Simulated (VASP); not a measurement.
Here is a VASP 6.6.1 calculation.

Contents of INCAR:

```
SYSTEM = VMoSe4
PREC = Accurate
ENCUT = 520
EDIFF = 1E-7
ISMEAR = 0
SIGMA = 0.1
LREAL = .FALSE.
LASPH = .TRUE.
NELM = 80
ALGO = Normal
ISIF = 2
LWAVE = .FALSE.
LCHARG = .FALSE.
GGA = PE
NBANDS = 34
```

KPOINTS

```
Automatic mesh
0
G
  12 12 4
  0 0 0
```

POSCAR

```
VMoSe4
1.0
    3.3139433004      0.0000000000      0.0000000000
   -1.6569716502      2.8699590849      0.0000000000
    0.0000000000      0.0000000000     14.2229691943
V Mo Se
1 1 4
Direct
    0.0000000000      0.0000000000      0.0000000000
    0.0000000000      0.0000000000      0.5000000000
    0.3333333333      0.6666666667      0.1113907225
    0.3333333333      0.6666666667      0.6198538966
    0.6666666667      0.3333333333      0.3801461034
    0.6666666667      0.3333333333      0.8886092775
```

Potentials or basis: VASP PAW PBE potentials, release 64 (V_sv, Mo_sv, Se).

Launch:

```bash
$ cat potpaw_PBE.64/V_sv/POTCAR potpaw_PBE.64/Mo_sv/POTCAR potpaw_PBE.64/Se/POTCAR > POTCAR
$ mpirun -np 1 vasp_std > vasp.out
```

Question: Estimate the largest force.

Answer: 0.032 eV/Å.

Question: Predict the pressure.

Answer: 0.2 GPa.

Forces in eV/Å, atoms in the order of the input:
```
V    0.000  0.000  0.000
Mo   0.000  0.000  0.000
Se   0.000  0.000  0.022
Se   0.000  0.000  0.032
Se   0.000  0.000 -0.032
Se   0.000  0.000 -0.022
```

Caveat: this functional lacks dispersion, which binds the layers, so the pressure and a relaxed spacing across them are unreliable; the run has no spin polarisation.

Run time: the PBE single point behind this (6 atoms in its input) took 7.2 min on one MPI rank of Intel Xeon Platinum 8375C (Ice Lake). The host was shared, so the time is rough.
